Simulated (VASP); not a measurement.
# SnS2 in VASP: notebook

Runs on SnS2. Level: PBE+D3(BJ). Tasks: single point.

All numbers are computed with VASP 6.6.1; they aren't measurements. Logs are shortened: lines on timing, memory, paths and dates and some standing lists are left out, and cuts for length are marked.

### Step 1. The cell of the first run

The cell holds a slab with vacuum, 3 atoms: a = 3.319 Å, b = 3.319 Å, c = 32.000 Å, α = 90.00°, β = 90.00°, γ = 120.00°.

### Step 2. Single point, PBE+D3(BJ)

Contents of INCAR:

```
SYSTEM = SnS2
PREC = Accurate
ENCUT = 400
EDIFF = 1E-6
ISMEAR = 0
SIGMA = 0.1
LREAL = .FALSE.
LASPH = .TRUE.
NELM = 120
ALGO = Normal
ISIF = 2
LWAVE = .FALSE.
LCHARG = .FALSE.
LDIPOL = .TRUE.
IDIPOL = 3
DIPOL = 0.5 0.5 0.500
GGA = PE
IVDW = 12
NBANDS = 20
GGA_COMPAT = .FALSE.
NELMDL = -8
```

Contents of KPOINTS:

```
Automatic mesh
0
G
  9 9 1
  0 0 0
```

Contents of POSCAR:

```
SnS2
1.0
    3.3191534400      0.0000000000      0.0000000000
   -1.6595767200      2.8744711981      0.0000000000
    0.0000000000      0.0000000000     32.0000000000
Sn S
1 2
Direct
    0.0000000000      0.0000000000      0.5000000000
    0.3333333333      0.6666666667      0.5439871360
    0.6666666667      0.3333333333      0.4560128640
```

Potentials or basis: VASP PAW PBE potentials, release 64 (Sn_d, S).

On the command line:

```bash
> cat potpaw_PBE.64/Sn_d/POTCAR potpaw_PBE.64/S/POTCAR > POTCAR
> mpirun -np 1 vasp_std > vasp.out
```

OUTCAR:

```text
SYSTEM = SnS2
   PREC = Accurate
   ENCUT = 400
   EDIFF = 1E-6
   ISMEAR = 0
   LREAL = .FALSE.
   LASPH = .TRUE.
   NELM = 120
   ISIF = 2
   GGA = PE
   IVDW = 12
   NELMDL = -8
 IVDW          = 12

 ion  position               nearest neighbor table
   1  0.000  0.000  0.500-   2 2.38   3 2.38   3 2.38   2 2.38   3 2.38   2 2.38
   2  0.333  0.667  0.544-   1 2.38   1 2.38   1 2.38
   3  0.667  0.333  0.456-   1 2.38   1 2.38   1 2.38

  LATTYP: Found a hexagonal cell.
 ALAT       =     3.3191534400
 C/A-ratio  =     9.6410125589

  Lattice vectors:

 A1 = (   3.3191534400,   0.0000000000,   0.0000000000)
 A2 = (  -1.6595767200,   2.8744711981,   0.0000000000)
 A3 = (   0.0000000000,   0.0000000000,  32.0000000000)

Analysis of symmetry for initial positions (statically):
=====================================================================
 Subroutine PRICEL returns:
 Original cell was already a primitive cell.

 Routine SETGRP: Setting up the symmetry group for a
 hexagonal supercell.

 Subroutine GETGRP returns: Found 12 space group operations
 (whereof 12 operations were pure point group operations)
 out of a pool of 24 trial point group operations.

The static configuration has the point symmetry D_3d.

Analysis of symmetry for dynamics (positions and initial velocities):
=====================================================================
 Subroutine PRICEL returns:
 Original cell was already a primitive cell.

 Routine SETGRP: Setting up the symmetry group for a
 hexagonal supercell.

 Subroutine GETGRP returns: Found 12 space group operations
 (whereof 12 operations were pure point group operations)
 out of a pool of 24 trial point group operations.

The dynamic configuration has the point symmetry D_3d.

 Subroutine INISYM returns: Found 12 space group operations
 (whereof 12 operations are pure point group operations),
 and found     1 'primitive' translations

----------------------------------------------------------------------------------------

                                     Primitive cell

  volume of cell :     305.3060

  direct lattice vectors                    reciprocal lattice vectors
     3.319153440  0.000000000  0.000000000     0.301281642  0.173945037  0.000000000
    -1.659576720  2.874471198  0.000000000     0.000000000  0.347890075  0.000000000
     0.000000000  0.000000000 32.000000000     0.000000000  0.000000000  0.031250000

  length of vectors
     3.319153440  3.319153440 32.000000000     0.347890075  0.347890075  0.031250000

  position of ions in fractional coordinates (direct lattice)
     0.000000000  0.000000000  0.500000000
     0.333333333  0.666666667  0.543987136
     0.666666667  0.333333333  0.456012864

  ion indices of the primitive-cell ions
   primitive index   ion index
                 1           1
                 2           2
                 3           3

----------------------------------------------------------------------------------------

 KPOINTS: Automatic mesh

Automatic generation of k-mesh.
 Grid dimensions read from file:
 generate k-points for:    9    9    1

 Generating k-lattice:

  Cartesian coordinates                     Fractional coordinates (reciprocal lattice)
     0.033475738  0.019327226  0.000000000     0.111111111  0.000000000  0.000000000
     0.000000000  0.038654453  0.000000000     0.000000000  0.111111111  0.000000000
     0.000000000  0.000000000  0.031250000     0.000000000  0.000000000  1.000000000

  Length of vectors
     0.038654453  0.038654453  0.031250000

  Shift w.r.t. Gamma in fractional coordinates (k-lattice)
     0.000000000  0.000000000  0.000000000

 Subroutine IBZKPT returns following result:
 ===========================================

 Found     12 irreducible k-points:

 Following reciprocal coordinates:
            Coordinates               Weight
  0.000000  0.000000  0.000000      1.000000
  0.111111 -0.000000  0.000000      6.000000
  0.222222  0.000000  0.000000      6.000000
  0.333333  0.000000  0.000000      6.000000
  0.444444  0.000000  0.000000      6.000000
  0.111111  0.111111  0.000000      6.000000
  0.222222  0.111111  0.000000     12.000000
  0.333333  0.111111  0.000000     12.000000
  0.444444  0.111111  0.000000      6.000000
  0.222222  0.222222  0.000000      6.000000
  0.333333  0.222222  0.000000     12.000000
  0.333333  0.333333  0.000000      2.000000
   k-points           NKPTS =     12   k-points in BZ     NKDIM =     12   number of bands    NBANDS=     20
   number of dos      NEDOS =    301   number of ions     NIONS =      3
   total plane-waves  NPLWV = 120960
   dimension x,y,z NGX =    24 NGY =   24 NGZ =  210
   dimension x,y,z NGXF=    48 NGYF=   48 NGZF=  420
   ions per type =               1   2
   NGX,Y,Z   is equivalent  to a cutoff of  12.02, 12.02, 10.91 a.u.
   NGXF,Y,Z  is equivalent  to a cutoff of  24.04, 24.04, 21.82 a.u.
 SYSTEM =  SnS2
   PREC   = accura    normal or accurate (medium, high low for compatibility)
   ISTART =      0    job   : 0-new  1-cont  2-samecut
   ICHARG =      2    charge: 1-file 2-atom 10-const
   ISPIN  =      1    spin polarized calculation?
   LNONCOLLINEAR =      F non collinear calculations
   LSORBIT =      F    spin-orbit coupling
   LASPH  =      T    aspherical Exc in radial PAW
   ENCUT  =  400.0 eV  29.40 Ry    5.42 a.u.   5.41  5.41 52.18*2*pi/ulx,y,z
   NELM   =    120;   NELMIN=  2; NELMDL= -8     # of ELM steps
   EDIFF  = 0.1E-05   stopping-criterion for ELM
   LREAL  =      F    real-space projection
[... 7 lines left out ...]
   TEBEG  =    0.0;   TEEND  =   0.0 temperature during run
   PSTRESS=    0.0 pullay stress
   NELECT =      26.0000    total number of electrons
   NUPDOWN=      -1.0000    fix difference up-down
   EMIN   =  10.00;   EMAX   =-10.00  energy-range for DOS
   EFERMI =   0.00;   METHOD = LEGACY
   ISMEAR =     0;   SIGMA  =   0.10  broadening in eV -4-tet -1-fermi 0-gaus
   EFERMI_NEDOS =   21; number of points for ismear=-14 and -15
   IALGO  =     38    algorithm
   IMIX   =      4    mixing-type and parameters
     AMIX     =   0.40;   BMIX     =  1.00
     AMIX_MAG =   1.60;   BMIX_MAG =  1.00
  volume/ion in A,a.u.               =     101.77       686.77
  Fermi-wavevector in a.u.,A,eV,Ry     =   0.720257  1.361088  7.058298  0.518770
  Thomas-Fermi vector in A             =   1.809663
   LORBIT       =      0    0 simple, 1 ext, 2 COOP (PROOUT), +10 PAW based schemes
   GGA     = PE    functional components
   LHFCALC =     F    Hartree Fock is set to
   AEXX    =    0.0000 exact exchange contribution
   IVDW    =    12    specifies the selected vdW correction
   LEPSILON=     F    determine dielectric tensor
   LRPA    =     F    only Hartree local field effects (RPA)
 non-spin polarized calculation
 Gauss-broadening in eV      SIGMA  =   0.10
  energy-cutoff  :      400.00
  volume of cell :      305.31
 maximum number of plane-waves:      5673
 NGX is ok and might be reduce to    24
   NGX = 11   NGY = 11   NGZ =105

 number of electron      26.0000013 magnetization

 dipolmoment           0.000000      0.000000     -0.000000 electrons x Angstroem

 Free energy of the ion-electron system (eV)
  ---------------------------------------------------
  ext. energy  EPLUGINS =         0.00000000
  ---------------------------------------------------
  free energy    TOTEN  =       -11.67214246 eV

  energy without entropy =      -11.67214246  energy(sigma->0) =      -11.67214246

 E-fermi :  -3.2486     XC(G=0):  -2.2446

 val. band max:       -3.7067872101   @ k =   0.1111  -0.0000   0.0000
 cond. band min:      -1.7549766761   @ k =   0.4444   0.0000   0.0000
 fundamental gap:      1.9518105340
 Fermi energy:        -3.2485655368

 k-point     1 :       0.0000    0.0000    0.0000
  band No.  band energies     occupation
      1     -24.9907      2.00000
      2     -24.9907      2.00000
      3     -24.8742      2.00000
      4     -24.7951      2.00000
      5     -24.7951      2.00000
      6     -19.5292      2.00000
[... 12 lines left out ...]
     19       2.3287      0.00000
     20       2.5066      0.00000

 k-point     2 :       0.1111   -0.0000    0.0000
  band No.  band energies     occupation
      1     -25.0133      2.00000
      2     -24.9712      2.00000
      3     -24.8578      2.00000
      4     -24.8116      2.00000
      5     -24.7947      2.00000
      6     -19.3388      2.00000
[... 12 lines left out ...]
     19       2.8030      0.00000
     20       2.8943      0.00000

 k-point     3 :       0.2222    0.0000    0.0000
  band No.  band energies     occupation
      1     -25.0787      2.00000
      2     -24.9294      2.00000
      3     -24.8556      2.00000
      4     -24.8053      2.00000
      5     -24.7854      2.00000
      6     -18.7731      2.00000
[... 12 lines left out ...]
     19       3.3808      0.00000
     20       3.6144      0.00000

 k-point     4 :       0.3333    0.0000    0.0000
  band No.  band energies     occupation
      1     -25.1584      2.00000
      2     -24.9030      2.00000
      3     -24.8907      2.00000
      4     -24.7537      2.00000
      5     -24.7524      2.00000
      6     -17.8777      2.00000
[... 12 lines left out ...]
     19       3.7922      0.00000
     20       4.3689      0.00000

 k-point     5 :       0.4444    0.0000    0.0000
  band No.  band energies     occupation
      1     -25.2110      2.00000
      2     -24.9122      2.00000
      3     -24.8976      2.00000
      4     -24.7203      2.00000
      5     -24.7182      2.00000
      6     -16.8815      2.00000
[... 12 lines left out ...]
     19       5.0926      0.00000
     20       5.7616      0.00000

 k-point     6 :       0.1111    0.1111    0.0000
  band No.  band energies     occupation
      1     -25.0496      2.00000
      2     -24.9513      2.00000
      3     -24.8354      2.00000
      4     -24.8298      2.00000
      5     -24.7871      2.00000
      6     -18.9596      2.00000
[... 12 lines left out ...]
     19       3.2258      0.00000
     20       3.4560      0.00000

 k-point     7 :       0.2222    0.1111    0.0000
  band No.  band energies     occupation
      1     -25.1114      2.00000
      2     -24.9310      2.00000
      3     -24.8658      2.00000
      4     -24.8006      2.00000
      5     -24.7499      2.00000
      6     -18.2198      2.00000
[... 12 lines left out ...]
     19       3.9092      0.00000
     20       4.0005      0.00000

 k-point     8 :       0.3333    0.1111    0.0000
  band No.  band energies     occupation
      1     -25.1705      2.00000
      2     -24.9231      2.00000
      3     -24.8905      2.00000
      4     -24.7599      2.00000
      5     -24.7184      2.00000
      6     -17.2225      2.00000
[... 12 lines left out ...]
     19       4.5977      0.00000
     20       5.1777      0.00000

 k-point     9 :       0.4444    0.1111    0.0000
  band No.  band energies     occupation
      1     -25.1942      2.00000
      2     -24.9225      2.00000
      3     -24.9004      2.00000
      4     -24.7287      2.00000
      5     -24.7177      2.00000
      6     -16.5107      2.00000
[... 12 lines left out ...]
     19       5.8723      0.00000
     20       6.2435      0.00000

 k-point    10 :       0.2222    0.2222    0.0000
  band No.  band energies     occupation
      1     -25.1281      2.00000
      2     -24.9579      2.00000
      3     -24.8626      2.00000
      4     -24.7989      2.00000
      5     -24.7182      2.00000
      6     -17.3496      2.00000
[... 12 lines left out ...]
     19       4.2185      0.00000
     20       4.7327      0.00000

 k-point    11 :       0.3333    0.2222    0.0000
  band No.  band energies     occupation
      1     -25.1334      2.00000
      2     -24.9832      2.00000
      3     -24.8602      2.00000
      4     -24.7749      2.00000
      5     -24.7192      2.00000
      6     -16.3775      2.00000
[... 12 lines left out ...]
     19       5.6633      0.00000
     20       5.9470      0.00000

 k-point    12 :       0.3333    0.3333    0.0000
  band No.  band energies     occupation
      1     -25.0624      2.00000
      2     -25.0624      2.00000
      3     -24.8114      2.00000
      4     -24.8114      2.00000
      5     -24.7277      2.00000
      6     -15.6568      2.00000
[... 12 lines left out ...]
     19       5.9034      0.00000
     20       5.9034      0.00000

------------------------ aborting loop because EDIFF is reached ----------------------------------------

 vacuum level on the upper side and lower side of the slab       (xc-potential included)        -0.008        -0.008

 Edisp (eV)   -0.87153

 E8    (eV) :    -0.3817

  FORCE on cell =-STRESS in cart. coord.  units (eV):
  Direction    XX          YY          ZZ          XY          YZ          ZX
  --------------------------------------------------------------------------------------
  -------------------------------------------------------------------------------------
  Total      12.71888    12.71888     9.46447     0.00000     0.00000    -0.00000
  in kB      66.74582    66.74582    49.66741     0.00000     0.00000    -0.00000
  external pressure =       61.05 kB  Pullay stress =        0.00 kB

 VOLUME and BASIS-vectors are now :
 -----------------------------------------------------------------------------
  energy-cutoff  :      400.00
  volume of cell :      305.31
      direct lattice vectors                 reciprocal lattice vectors
     3.319153440  0.000000000  0.000000000     0.301281642  0.173945037  0.000000000
    -1.659576720  2.874471198  0.000000000     0.000000000  0.347890075  0.000000000
     0.000000000  0.000000000 32.000000000     0.000000000  0.000000000  0.031250000

 POSITION                                       TOTAL-FORCE (eV/Angst)
 -----------------------------------------------------------------------------------
      0.00000      0.00000     16.00000         0.000000      0.000000      0.000000
     -0.00000      1.91631     17.40759        -0.000000      0.000000      3.373128
      1.65958      0.95816     14.59241         0.000000      0.000000     -3.373128
 -----------------------------------------------------------------------------------
    total drift:                               -0.000000      0.000000     -0.000000

  FREE ENERGIE OF THE ION-ELECTRON SYSTEM (eV)
  ---------------------------------------------------
  free  energy   TOTEN  =       -12.5436697166 eV

  energy  without entropy=      -12.5436697166  energy(sigma->0) =      -12.54366972

 vacuum level on the upper side and lower side of the slab         2.426         2.426
```

Wall time 2.4 min (1 thread of Intel Xeon 8259CL, shared host); peak memory 0.33 GiB.

Results:

| Quantity | Value |
| --- | --- |
| Free energy | -12.5437 eV |
| Largest force | 3.373 eV/Å |
| Band gap on the k mesh | 1.95 eV (least direct gap 2.41 eV) |
| Dispersion energy per atom | -0.291 eV |

Forces in eV/Å, atoms in the order of the input:
```
Sn   0.000  0.000  0.000
S    0.000  0.000  3.373
S    0.000  0.000 -3.373
```

Levels at points of the mesh, in eV from the valence-band top:
```
           k point  band 9  band 10  band 11  band 12  band 13  band 14  band 15  band 16  band 17  band 18
(0.00, 0.00, 0.00)   -1.94    -0.65    -0.65    -0.05    -0.05     4.15     4.27     5.79     5.90     6.04
```

Caveat: spin-orbit coupling is left out, which moves the levels of the heavy elements.

[end of part 1 of 2]
